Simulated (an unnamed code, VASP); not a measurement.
Two plane-wave programs on AlGa3N4

The input INCAR:

```
SYSTEM = AlGa3N4
ALGO = Normal
EDIFF = 1E-6
ENCUT = 520
ISIF = 2
ISMEAR = 0
LASPH = .True.
LCHARG = .True.
LELF = .True.
LREAL = .False.
LVHAR = .True.
LWAVE = .False.
NBANDS = 41
NELM = 100
PREC = Accurate
SIGMA = 0.05
```

The input KPOINTS:

```
k-points
0
Gamma
  6 6 6
  0 0 0
```

The input POSCAR:

```
AlGa3N4
1.0
    4.5459392397     -0.1357695550     -0.1357695550
   -0.1357695550      4.5459392397     -0.1357695550
   -0.1357695550     -0.1357695550      4.5459392397
Al Ga N
1 3 4
Direct
    0.0000000000      0.0000000000      0.0000000000
    0.5000000000      0.5000000000      0.0000000000
    0.5000000000      0.0000000000      0.5000000000
    0.0000000000      0.5000000000      0.5000000000
    0.7548078379      0.7548078379      0.2451921621
    0.7548078379      0.2451921621      0.7548078379
    0.2451921621      0.7548078379      0.7548078379
    0.2451921621      0.2451921621      0.2451921621
```

Input for the unnamed code:

```yaml
crystal:
  lattice:
    - [4.5459392397, -0.135769555, -0.135769555]
    - [-0.135769555, 4.5459392397, -0.135769555]
    - [-0.135769555, -0.135769555, 4.5459392397]
  atoms:
    - { symbol: Al, position: [0.0, 0.0, 0.0] }
    - { symbol: Ga, position: [0.5, 0.5, 0.0] }
    - { symbol: Ga, position: [0.5, 0.0, 0.5] }
    - { symbol: Ga, position: [0.0, 0.5, 0.5] }
    - { symbol: "N", position: [0.7548078379, 0.7548078379, 0.2451921621] }
    - { symbol: "N", position: [0.7548078379, 0.2451921621, 0.7548078379] }
    - { symbol: "N", position: [0.2451921621, 0.7548078379, 0.7548078379] }
    - { symbol: "N", position: [0.2451921621, 0.2451921621, 0.2451921621] }
basis:
  ecutwfc: 520.0
kpoints:
  mp_grid: { grid: [6, 6, 6] }
hamiltonian:
  xc: lda
  pseudopotentials: { kind: paw, paw: { folder: soft_1 } }
scf:
  occupations: { method: gaussian, width: 0.05 }
output:
  forces: true
  stress: true
  eigenvalues: true
```

Alike in both runs: task single point; functional LDA; k mesh 6 × 6 × 6; occupations gaussian, width 0.05 eV; no spin polarisation.

|  | VASP | unnamed code |
| --- | --- | --- |
| version | VASP 6.6.1 | unnamed code |
| potentials or method | VASP PAW LDA potentials, release 64 (Al, Ga_d, N), cutoff 520 eV | scalar-relativistic, plane waves, PAW |
| valence electrons in the cell | 62 | 62 |

|  | VASP | unnamed code | unnamed code less VASP |
| --- | --- | --- | --- |
| gap on the k mesh at the Fermi level (eV) | 1.71 | 1.71 | -0.004 |
| least direct gap on the mesh (eV) | 1.71 | 1.71 | -0.004 |
| pressure (GPa) | -10.5 | -11.2 | -0.70 |
| traceless stress, the component that is largest in VASP (GPa) | 11.21 | 11.03 | -0.182 |
| rms of the force components (eV/Å) | 0.560 | 0.537 | -0.0227 |

LDA's correlation is that of Perdew and Zunger in VASP and of Perdew and Wang (1992) in the unnamed code. Atom by atom the forces differ by 0.025 eV/Å (rms over components).

Time and hardware:

- unnamed code: 7.3 s of wall time on 2 threads of an Arm Neoverse V2, started by `dft run input.yaml --threads 2 --pin off --max-ram 4096MiB --backend cpu --events-out ev --progress --plain --runs-dir out`.

Each run was timed once on a host shared with other jobs, which can slow it. A time includes anything else that the run computed. The unnamed code was a development build.
